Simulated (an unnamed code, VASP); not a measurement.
**Two plane-wave programs on TiAl2N3**

```
Ti Al N
1.0
     3.16415    0.00000    0.00000
    -1.58208    2.74024    0.00000
     0.00000    0.00000   15.56561
Ti Al N
2 4 6
Direct
  0.66667 0.33333 0.83381
  0.33333 0.66667 0.33381
  0.66667 0.33333 0.16299
  0.66667 0.33333 0.50291
  0.33333 0.66667 0.66299
  0.33333 0.66667 0.00291
  0.66667 0.33333 0.28659
  0.66667 0.33333 0.62701
  0.66667 0.33333 0.96669
  0.33333 0.66667 0.12701
  0.33333 0.66667 0.46669
  0.33333 0.66667 0.78659
```

Alike in both runs: functional PBE; k mesh 12 × 12 × 4; occupations gaussian, width 0.1 eV; no spin polarisation.

The unnamed code relaxed the structure, and its values are those at the end. VASP's run is a single point on that final structure, the one shown.

```csv
,VASP,unnamed code
version,VASP 6.6.1,unnamed code
potentials or method,"VASP PAW PBE potentials, release 64 (Ti_sv, Al, N)","scalar-relativistic, plane waves, PAW"
plane-wave cutoff (eV),600,420
valence electrons in the cell,66,66
```

VASP gave:

```
gap on the k mesh at the Fermi level (eV) : none
pressure (GPa)                            : -0.2
rms of the force components (eV/Å)        : 0.011
```

Q: Estimate the unnamed code's values.

A: gap on the k mesh at the Fermi level (eV): none; pressure (GPa): 0.0; rms of the force components (eV/Å): 0.003.

A gap of «none» marks a metal or a gap that the smearing closes. The functional is the same, so the differences come from potentials, cutoffs and numerics.

How long it took:

- unnamed code: 211 s of wall time on 1 thread of an Intel Xeon Platinum 8259CL (Skylake/Cascade Lake), started by `dft run input.yaml --threads 1 --pin off --max-ram 2560MiB --backend cpu --events-out ev --progress --plain --runs-dir out`.

Each time is that of a single run on a host shared with other jobs, which can slow it. The unnamed code's time covers its whole relaxation, of 4 steps. The unnamed code was a development build. These times show the scale of the cost.
